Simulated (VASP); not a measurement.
# Hf16HO32 (a cell with a defect) in VASP: a series of runs

Runs on Hf16HO32 (a cell with a defect). Level: PBEsol. Tasks: single point.

Program: VASP 6.6.1. These are calculated values, not measurements. Logs are shortened: lines on timing, memory, paths and dates and some standing lists are left out, and cuts for length are marked.

### 1 The cell of the first run

The cell holds a defect, 49 atoms: a = 10.192 Å, b = 10.353 Å, c = 5.271 Å, α = 90.00°, β = 99.61°, γ = 90.00°.

### 2 Single point, PBEsol

INCAR

```
SYSTEM = Hf16HO32
PREC = Accurate
ENCUT = 520
EDIFF = 1E-6
ISMEAR = -1
SIGMA = 0.05
LREAL = Auto
LASPH = .TRUE.
NELM = 120
ALGO = Normal
ISIF = 2
LWAVE = .FALSE.
LCHARG = .TRUE.
GGA = PS
LELF = .TRUE.
LVHAR = .TRUE.
NBANDS = 206
NELECT = 352.0
ISYM = 0
GGA_COMPAT = .FALSE.
```

KPOINTS

```
Automatic mesh
0
Gamma
  1 1 1
  0.25 0.25 0.25
```

POSCAR

```
Hf16HO32
1.0
   10.1920330000      0.0000000000     -0.0281220000
    0.0000000000     10.3530530000      0.0000000000
   -0.8653250000      0.0000000000      5.1991380000
Hf O H
16 32 1
Direct
    0.1399030000      0.0215260000      0.2079950000
    0.1380410000      0.5200400000      0.2089670000
    0.6406580000      0.0177240000      0.2013110000
    0.6416700000      0.5333840000      0.2283280000
    0.3618080000      0.2698660000      0.2898230000
    0.3594290000      0.7726760000      0.2928460000
    0.8637590000      0.2673600000      0.3001480000
    0.8654300000      0.7728010000      0.2961880000
    0.3644630000      0.4786720000      0.7902120000
    0.3610450000      0.9778970000      0.7921750000
    0.8645840000      0.4806020000      0.7927850000
    0.8648650000      0.9778460000      0.7923440000
    0.1411530000      0.2283350000      0.7093000000
    0.1411150000      0.7277140000      0.7097180000
    0.6378550000      0.2199140000      0.6900400000
    0.6379550000      0.7314530000      0.7162170000
    0.0376800000      0.1693070000      0.3417170000
    0.0368260000      0.6668530000      0.3410370000
    0.5349870000      0.1622880000      0.3371630000
    0.5309430000      0.6644330000      0.3581450000
    0.4804030000      0.4038540000      0.1406850000
    0.4674380000      0.9133670000      0.1533020000
    0.9559170000      0.4180620000      0.1546450000
    0.9660550000      0.9192920000      0.1605440000
    0.4690850000      0.3357340000      0.6448990000
    0.4651880000      0.8349920000      0.6546850000
    0.9659720000      0.3302220000      0.6633450000
    0.9671720000      0.8301310000      0.6611730000
    0.0379990000      0.0808070000      0.8395590000
    0.0358890000      0.5785320000      0.8366980000
    0.5351950000      0.0816870000      0.8398250000
    0.5347110000      0.5887350000      0.8602840000
    0.2245220000      0.3784670000      0.4778510000
    0.2231030000      0.8784330000      0.4811710000
    0.7268740000      0.3814180000      0.4908480000
    0.7248950000      0.8786290000      0.4811380000
    0.2777090000      0.1285460000      0.0191230000
    0.2760200000      0.6266600000      0.0235590000
    0.7789110000      0.1290140000      0.0119470000
    0.7773660000      0.6263270000      0.0294110000
    0.2785330000      0.1212720000      0.5187280000
    0.2771970000      0.6199370000      0.5213910000
    0.7784550000      0.1186110000      0.5123230000
    0.7775680000      0.6254490000      0.5308100000
    0.2291390000      0.3718350000      0.9818710000
    0.2240440000      0.8702270000      0.9816970000
    0.7013110000      0.3620020000      0.9953690000
    0.7266350000      0.8701520000      0.9821280000
    0.6024490000      0.3530190000      0.0362950000
```

Potentials or basis: VASP PAW PBE potentials, release 64 (Hf_pv, O, H).

The run is started by

```
cat potpaw_PBE.64/Hf_pv/POTCAR potpaw_PBE.64/O/POTCAR potpaw_PBE.64/H/POTCAR > POTCAR
mpirun -np 1 vasp_std > vasp.out
```

OUTCAR:

```text
SYSTEM = Hf16HO32
   PREC = Accurate
   ENCUT = 520
   EDIFF = 1E-6
   ISMEAR = -1
   LREAL = Auto
   LASPH = .TRUE.
   NELM = 120
   ISIF = 2
   GGA = PS
   NELECT = 352.0
   ISYM = 0

 ion  position               nearest neighbor table
   1  0.140  0.022  0.208-  17 2.04  24 2.04  29 2.13  34 2.14  37 2.16  46 2.23  41 2.23  12 3.29
                            13 3.39   6 3.39  13 3.40   5 3.40  10 3.43  10 3.53
   2  0.138  0.520  0.209-  18 2.02  23 2.11  33 2.13  38 2.15  30 2.15  42 2.24  45 2.24  11 3.27
                            14 3.40  14 3.40   5 3.43   6 3.43   9 3.48   9 3.54
   3  0.641  0.018  0.201-  19 2.04  22 2.05  31 2.13  36 2.14  48 2.19  39 2.19  43 2.23  10 3.30
                            15 3.32   8 3.40  15 3.41  12 3.42   7 3.42  12 3.57
   4  0.642  0.533  0.228-  20 1.96  40 2.10  21 2.11  49 2.13  32 2.14  44 2.15  35 2.18  47 2.30
                            16 3.29   8 3.35   9 3.38  16 3.38  11 3.47  11 3.53   7 3.54   6 3.85
   5  0.362  0.270  0.290-  19 2.07  21 2.08  25 2.12  37 2.12  33 2.16  45 2.20  41 2.21  15 3.26
                             1 3.40   9 3.41   9 3.41   2 3.43  13 3.43  13 3.51
   6  0.359  0.773  0.293-  22 2.04  20 2.06  26 2.13  34 2.14  38 2.15  46 2.20  42 2.23  16 3.33
                            10 3.38  10 3.39   1 3.39  14 3.41   2 3.43  14 3.51   4 3.85
   7  0.864  0.267  0.300-  17 2.02  23 2.04  27 2.12  39 2.16  43 2.17  35 2.20  47 2.32  13 3.28
                            15 3.37  11 3.41   3 3.42  11 3.47   4 3.54  15 3.66
   8  0.865  0.773  0.296-  24 2.03  18 2.04  28 2.11  40 2.16  36 2.16  48 2.23  44 2.24  14 3.29
                             4 3.35  12 3.37   3 3.40  12 3.40  16 3.49  16 3.54
   9  0.364  0.479  0.790-  25 2.05  32 2.06  42 2.13  45 2.15  21 2.16  33 2.24  38 2.25   4 3.38
                             5 3.41   5 3.41  14 3.42  13 3.43   2 3.48   2 3.54
  10  0.361  0.978  0.792-  26 2.02  31 2.05  22 2.13  41 2.14  46 2.16  37 2.22  34 2.23   3 3.30
                             6 3.38   6 3.39  14 3.41  13 3.41   1 3.43   1 3.53
  11  0.865  0.481  0.793-  30 2.00  27 2.05  23 2.08  44 2.13  35 2.19  40 2.23  47 2.45   2 3.27
                             7 3.41  16 3.45   7 3.47   4 3.47   4 3.53  15 3.54
  12  0.865  0.978  0.792-  28 2.04  29 2.04  24 2.13  43 2.15  48 2.17  39 2.21  36 2.24   1 3.29
                             8 3.37  15 3.39   8 3.40   3 3.42  16 3.42   3 3.57
  13  0.141  0.228  0.709-  29 2.04  27 2.05  17 2.13  45 2.16  41 2.16  37 2.22  33 2.23   7 3.28
                             1 3.39   1 3.40  10 3.41   9 3.43   5 3.43   5 3.51
  14  0.141  0.728  0.710-  28 2.04  30 2.06  46 2.13  18 2.15  42 2.15  34 2.22  38 2.23   8 3.29
                             2 3.40   2 3.40  10 3.41   6 3.41   9 3.42   6 3.51
  15  0.638  0.220  0.690-  31 2.01  19 2.06  25 2.08  43 2.12  47 2.20  39 2.24  35 2.24  49 2.36
                             5 3.26   3 3.32   7 3.37  12 3.39   3 3.41  11 3.54   7 3.66
  16  0.638  0.731  0.716-  32 2.03  26 2.04  48 2.10  20 2.13  44 2.16  36 2.24  40 2.27   4 3.29
                             6 3.33   4 3.38  12 3.42  11 3.45   8 3.49   8 3.54
  17  0.038  0.169  0.342-   7 2.02   1 2.04  13 2.13
  18  0.037  0.667  0.341-   2 2.02   8 2.04  14 2.15
  19  0.535  0.162  0.337-   3 2.04  15 2.06   5 2.07
  20  0.531  0.664  0.358-   4 1.96   6 2.06  16 2.13
  21  0.480  0.404  0.141-   5 2.08   4 2.11   9 2.16
  22  0.467  0.913  0.153-   6 2.04   3 2.05  10 2.13
[... 8 lines left out ...]
  31  0.535  0.082  0.840-  15 2.01  10 2.05   3 2.13
  32  0.535  0.589  0.860-  16 2.03   9 2.06   4 2.14
  33  0.225  0.378  0.478-   2 2.13   5 2.16  13 2.23   9 2.24
  34  0.223  0.878  0.481-   6 2.14   1 2.14  14 2.22  10 2.23
  35  0.727  0.381  0.491-   4 2.18  11 2.19   7 2.20  15 2.24
  36  0.725  0.879  0.481-   3 2.14   8 2.16  12 2.24  16 2.24
  37  0.278  0.129  0.019-   5 2.12   1 2.16  13 2.22  10 2.22
  38  0.276  0.627  0.024-   2 2.15   6 2.15  14 2.23   9 2.25
  39  0.779  0.129  0.012-   7 2.16   3 2.19  12 2.21  15 2.24
  40  0.777  0.626  0.029-   4 2.10   8 2.16  11 2.23  16 2.27
  41  0.279  0.121  0.519-  10 2.14  13 2.16   5 2.21   1 2.23
  42  0.277  0.620  0.521-   9 2.13  14 2.15   6 2.23   2 2.24
  43  0.778  0.119  0.512-  15 2.12  12 2.15   7 2.17   3 2.23
  44  0.778  0.625  0.531-  11 2.13   4 2.15  16 2.16   8 2.24
  45  0.229  0.372  0.982-   9 2.15  13 2.16   5 2.20   2 2.24
  46  0.224  0.870  0.982-  14 2.13  10 2.16   6 2.20   1 2.23
  47  0.701  0.362  0.995-  49 1.07  15 2.20   4 2.30   7 2.32  11 2.45
  48  0.727  0.870  0.982-  16 2.10  12 2.17   3 2.19   8 2.23
  49  0.602  0.353  0.036-  47 1.07   4 2.13  15 2.36

IMPORTANT INFORMATION: All symmetrisations will be switched off!
NOSYMM: (Re-)initialisation of all symmetry stuff for point group C_1.

----------------------------------------------------------------------------------------

[... 30 lines left out ...]
   LSORBIT =      F    spin-orbit coupling
   LASPH  =      T    aspherical Exc in radial PAW
   ENCUT  =  520.0 eV  38.22 Ry    6.18 a.u.  18.95 19.25  9.80*2*pi/ulx,y,z
   NELM   =    120;   NELMIN=  2; NELMDL= -5     # of ELM steps
   EDIFF  = 0.1E-05   stopping-criterion for ELM
   LREAL  =      T    real-space projection
   EDIFFG = 0.1E-04   stopping-criterion for IOM
   NSW    =      0    number of steps for IOM
   IBRION =     -1    ionic relax: 0-MD 1-quasi-New 2-CG
   NFREE  =      0    steps in history (QN), initial steepest desc. (CG)
   ISIF   =      2    stress and relaxation
   ISYM   =      0    0-nonsym 1-usesym 2-fastsym
   POTIM  = 0.5000    time-step for ionic-motion
   TEBEG  =    0.0;   TEEND  =   0.0 temperature during run
   PSTRESS=    0.0 pullay stress
   NELECT =     352.0000    total number of electrons
   NUPDOWN=      -1.0000    fix difference up-down
   EMIN   =  10.00;   EMAX   =-10.00  energy-range for DOS
   EFERMI =   0.00;   METHOD = LEGACY
   ISMEAR =    -1;   SIGMA  =   0.05  broadening in eV -4-tet -1-fermi 0-gaus
   EFERMI_NEDOS =   21; number of points for ismear=-14 and -15
   IALGO  =     38    algorithm
   IMIX   =      4    mixing-type and parameters
     AMIX     =   0.40;   BMIX     =  1.00
     AMIX_MAG =   1.60;   BMIX_MAG =  1.00
  volume/ion in A,a.u.               =      11.19        75.52
  Fermi-wavevector in a.u.,A,eV,Ry     =   1.412219  2.668707 27.134945  1.994362
  Thomas-Fermi vector in A             =   2.533990
   LORBIT       =      0    0 simple, 1 ext, 2 COOP (PROOUT), +10 PAW based schemes
   GGA     = PS    functional components
   LHFCALC =     F    Hartree Fock is set to
   AEXX    =    0.0000 exact exchange contribution
   IVDW    =     0    specifies the selected vdW correction
   LEPSILON=     F    determine dielectric tensor
   LRPA    =     F    only Hartree local field effects (RPA)
 non-spin polarized calculation
  energy-cutoff  :      520.00
  volume of cell :      548.35
 maximum number of plane-waves:     14757
 NGX is ok and might be reduce to    80
   NGX = 37   NGY = 39   NGZ = 19

 number of electron     351.9999994 magnetization

 Free energy of the ion-electron system (eV)
  ---------------------------------------------------
  ext. energy  EPLUGINS =         0.00000000
  ---------------------------------------------------
  free energy    TOTEN  =      -517.07840838 eV

  energy without entropy =     -517.07840838  energy(sigma->0) =     -517.07840838

 E-fermi :   4.0810     XC(G=0): -11.7438

 val. band max:        2.8679003551   @ k =  -0.2500   0.2500  -0.2500
 cond. band min:       7.2781084851   @ k =   0.2500   0.2500   0.2500
 fundamental gap:      4.4102081299
 Fermi energy:         4.0810381952

 k-point     1 :       0.2500    0.2500    0.2500
  band No.  band energies     occupation
      1     -26.4567      2.00000
      2     -26.4307      2.00000
      3     -26.3945      2.00000
      4     -26.3747      2.00000
      5     -26.3431      2.00000
      6     -26.3278      2.00000
[... 180 lines left out ...]
    187       8.1851      0.00000
    188       8.2385      0.00000

 k-point     2 :      -0.2500    0.2500   -0.2500
  band No.  band energies     occupation
      1     -26.4575      2.00000
      2     -26.4295      2.00000
      3     -26.3907      2.00000
      4     -26.3710      2.00000
      5     -26.3459      2.00000
      6     -26.3377      2.00000
[... 180 lines left out ...]
    187       8.1842      0.00000
    188       8.2413      0.00000
 [bands above 188 left out]

------------------------ aborting loop because EDIFF is reached ----------------------------------------

  FORCE on cell =-STRESS in cart. coord.  units (eV):
  Direction    XX          YY          ZZ          XY          YZ          ZX
  --------------------------------------------------------------------------------------
  -------------------------------------------------------------------------------------
  Total      -18.0070224    -13.5558916    -13.1949663     -1.6904147      2.8262198     -1.8736875
  in kB      -52.6127948    -39.6075113    -38.5529623     -4.9390421      8.2576297     -5.4745273
  external PRESSURE =     -43.5910895 kB  Pullay stress =       0.0000000 kB

 VOLUME and BASIS-vectors are now :
 -----------------------------------------------------------------------------
  energy-cutoff  :      520.00
  volume of cell :      548.35
      direct lattice vectors                 reciprocal lattice vectors
    10.192033000  0.000000000 -0.028122000     0.098160931  0.000000000  0.016337537
     0.000000000 10.353053000  0.000000000     0.000000000  0.096589866  0.000000000
    -0.865325000  0.000000000  5.199138000     0.000530950  0.000000000  0.192427946

 POSITION                                       TOTAL-FORCE (eV/Angst)
 -----------------------------------------------------------------------------------
      1.24591      0.22286      1.07746        -0.042163      0.005640     -0.047090
      1.22609      5.38400      1.08257        -0.026778      0.032555     -0.044084
      6.35541      0.18350      1.02863        -0.043596     -0.011983     -0.050459
      6.34234      5.52215      1.16906        -0.019988      0.009692     -0.050450
      3.43677      2.79394      1.49666         0.046627     -0.001840      0.073603
      3.40991      7.99956      1.51244         0.045144      0.009877      0.072950
[... 41 lines left out ...]
      6.55603      9.00873      5.08578         0.031332      0.015942     -0.007565
      6.10877      3.65482      0.17176        -0.100642      0.014504      0.041208
 -----------------------------------------------------------------------------------
    total drift:                                0.010331     -0.017470      0.003202

  FREE ENERGIE OF THE ION-ELECTRON SYSTEM (eV)
  ---------------------------------------------------
  free  energy   TOTEN  =      -517.0784083769 eV

  energy  without entropy=     -517.0784083768  energy(sigma->0) =     -517.07840838
```

Run time: 11 min. Hardware: 1 thread of Oxide Virtual Turin-like, shared host; peak memory 0.6 GiB.

What came out:

```
Free energy   : -517.0784 eV
Largest force : 0.126 eV/Å
```

Forces on the atoms (eV/Å):
```
Hf  -0.042  0.006 -0.047
Hf  -0.027  0.033 -0.044
Hf  -0.044 -0.012 -0.050
Hf  -0.020  0.010 -0.050
Hf   0.047 -0.002  0.074
Hf   0.045  0.010  0.073
Hf   0.072  0.014  0.096
Hf   0.043  0.022  0.081
Hf   0.022  0.010  0.031
Hf   0.041 -0.016  0.041
Hf   0.078  0.017  0.019
Hf   0.042 -0.014  0.046
Hf  -0.046 -0.027 -0.076
Hf  -0.045 -0.029 -0.076
Hf  -0.052 -0.025 -0.078
Hf  -0.045 -0.011 -0.069
O    0.001 -0.002  0.050
O    0.003 -0.003  0.042
O    0.010  0.009  0.058
O    0.021  0.014  0.031
O   -0.039  0.008 -0.028
O   -0.017  0.010 -0.039
O   -0.009 -0.021 -0.052
O   -0.005 -0.004 -0.053
O   -0.025 -0.012 -0.041
O   -0.014  0.001 -0.041
O   -0.006 -0.003 -0.053
O   -0.010  0.006 -0.046
O    0.006  0.004  0.050
O   -0.001  0.003  0.054
O    0.028  0.010  0.040
O    0.020 -0.008  0.028
O    0.044 -0.002 -0.001
O    0.045 -0.001  0.004
O    0.039 -0.001  0.021
O    0.048  0.009  0.000
O   -0.038 -0.001  0.016
O   -0.038 -0.005  0.006
O   -0.045 -0.017  0.006
O   -0.045  0.002  0.015
O   -0.042  0.004 -0.003
O   -0.047 -0.004  0.008
O   -0.047  0.011 -0.004
O   -0.057 -0.019 -0.028
O    0.049  0.002 -0.003
O    0.049  0.008 -0.006
O    0.119 -0.014 -0.037
O    0.031  0.016 -0.008
H   -0.101  0.015  0.041
```

Caveat: the k points lie up to 0.60 Å⁻¹ apart; the cell carries a net charge on a neutralising background, which shifts energy and pressure; the cell is charged against a uniform background, so pressure and absolute levels hang on convention; the PAW data sets were made with another functional, which shifts forces and pressure a little; spin-orbit coupling is left out, which moves the levels of the heavy elements.

### 3 Single point, PBEsol

INCAR

```
SYSTEM = Hf16HO32
PREC = Accurate
ENCUT = 520
EDIFF = 1E-6
ISMEAR = -1
SIGMA = 0.05
LREAL = Auto
LASPH = .True.
NELM = 120
ALGO = Normal
ISIF = 2
LWAVE = .False.
LCHARG = .False.
GGA = PS
NELECT = 354.0
ISYM = 0
NBANDS = 206
GGA_COMPAT = .False.
```

KPOINTS is that of step 2.

POSCAR

```
Hf16HO32
1.0
   10.1920330000      0.0000000000     -0.0281220000
    0.0000000000     10.3530530000      0.0000000000
   -0.8653250000      0.0000000000      5.1991380000
Hf O H
16 32 1
Direct
    0.1370580000      0.0251420000      0.2065910000
    0.1377460000      0.5223620000      0.2075780000
    0.6361570000      0.0374720000      0.2044070000
    0.6400030000      0.5244430000      0.2063990000
    0.3626540000      0.2721430000      0.3009920000
    0.3629070000      0.7746150000      0.2891760000
    0.8522280000      0.2717120000      0.2816950000
    0.8605090000      0.7760440000      0.2857050000
    0.3610600000      0.4808420000      0.7960910000
    0.3607390000      0.9793440000      0.7920900000
    0.8640110000      0.4815620000      0.7832890000
    0.8611860000      0.9796330000      0.7826060000
    0.1361820000      0.2306670000      0.7065140000
    0.1396610000      0.7304730000      0.7042890000
    0.6386030000      0.2297480000      0.7331040000
    0.6394330000      0.7323490000      0.7070480000
    0.0330180000      0.1699260000      0.3378570000
    0.0350810000      0.6687350000      0.3390260000
    0.5190680000      0.1537280000      0.3848450000
    0.5361810000      0.6700520000      0.3410930000
    0.4665110000      0.4179780000      0.1635720000
    0.4649480000      0.9194690000      0.1570100000
    0.9658300000      0.4185460000      0.1539190000
    0.9682610000      0.9159420000      0.1497010000
    0.4650380000      0.3348740000      0.6696150000
    0.4633900000      0.8319030000      0.6577910000
    0.9631950000      0.3342720000      0.6495190000
    0.9669280000      0.8328820000      0.6511110000
    0.0391680000      0.0804560000      0.8344310000
    0.0382210000      0.5844330000      0.8402180000
    0.5362360000      0.0754780000      0.8407690000
    0.5349590000      0.5854960000      0.8426930000
    0.2243000000      0.3808640000      0.4815750000
    0.2241280000      0.8810140000      0.4758000000
    0.7209290000      0.3825820000      0.4776030000
    0.7243480000      0.8837060000      0.4739730000
    0.2772290000      0.1314750000      0.0241560000
    0.2778670000      0.6306280000      0.0216610000
    0.7976560000      0.1233890000      0.0071990000
    0.7772430000      0.6338740000      0.0159730000
    0.2721320000      0.1229230000      0.5255840000
    0.2768740000      0.6220500000      0.5203750000
    0.7751420000      0.1267950000      0.5174330000
    0.7772330000      0.6249760000      0.5164540000
    0.2233420000      0.3729060000      0.9799890000
    0.2238770000      0.8717960000      0.9769020000
    0.7301690000      0.3843640000      0.9701900000
    0.7243760000      0.8741820000      0.9748030000
    0.6369030000      0.2258550000      0.1213480000
```

Potentials or basis: VASP PAW PBE potentials, release 64 (Hf_pv, O, H).

The run is started by

```
cat potpaw_PBE.64/Hf_pv/POTCAR potpaw_PBE.64/O/POTCAR potpaw_PBE.64/H/POTCAR > POTCAR
mpirun -np 1 vasp_std > vasp.out
```

It took 11 min on 1 thread of Oxide Virtual Turin-like, shared host; peak memory 0.6 GiB.

The run converged. Its results:

* Free energy: -505.7814 eV
* Largest force: 0.102 eV/Å

Forces on the atoms (eV/Å):
```
Hf  -0.033  0.004 -0.047
Hf  -0.027 -0.006 -0.048
Hf  -0.042  0.020 -0.036
Hf  -0.028 -0.007 -0.044
Hf   0.032 -0.012  0.084
Hf   0.044  0.021  0.078
Hf   0.015  0.001  0.058
Hf   0.056  0.015  0.065
Hf   0.033 -0.008  0.048
Hf   0.046 -0.011  0.053
Hf   0.019 -0.028  0.055
Hf   0.025  0.026  0.076
Hf  -0.036 -0.028 -0.092
Hf  -0.041 -0.029 -0.081
Hf  -0.054 -0.037 -0.037
Hf  -0.040 -0.021 -0.068
O    0.015 -0.007  0.040
O    0.007  0.000  0.044
O    0.036  0.043  0.000
O    0.004  0.001  0.046
O   -0.005  0.001 -0.048
O   -0.028 -0.007 -0.056
O   -0.011  0.009 -0.043
O   -0.022 -0.002 -0.031
O   -0.010  0.007 -0.039
O   -0.004  0.002 -0.049
O    0.001  0.002 -0.030
O   -0.015  0.004 -0.054
O    0.001  0.017  0.041
O    0.003  0.009  0.045
O   -0.001  0.019  0.066
O    0.011  0.012  0.045
O    0.037  0.004  0.005
O    0.046 -0.003  0.013
O    0.053  0.033 -0.011
O    0.057 -0.002  0.029
O   -0.049 -0.011  0.017
O   -0.037 -0.009  0.008
O   -0.040 -0.015 -0.016
O   -0.052  0.011  0.017
O   -0.046  0.001 -0.007
O   -0.045  0.005  0.001
O   -0.034 -0.009 -0.032
O   -0.050 -0.006 -0.007
O    0.038  0.024 -0.009
O    0.055  0.003 -0.018
O    0.040  0.006 -0.007
O    0.061 -0.019 -0.024
H    0.017 -0.019 -0.001
```

Levels at points of the mesh, in eV from the Fermi level:
```
           k point  band 173  band 174  band 175  band 176  band 177  band 178  band 179  band 180  band 181  band 182
(0.25, 0.25, 0.25)     -2.88     -2.74     -2.49     -2.45     -1.28      2.04      2.16      2.24      2.37      2.45
```

Caveat: the k points lie up to 0.60 Å⁻¹ apart; the cell carries a net charge on a neutralising background, which shifts energy and pressure; the cell is charged against a uniform background, so pressure and absolute levels hang on convention; the PAW data sets were made with another functional, which shifts forces and pressure a little; spin-orbit coupling is left out, which moves the levels of the heavy elements.
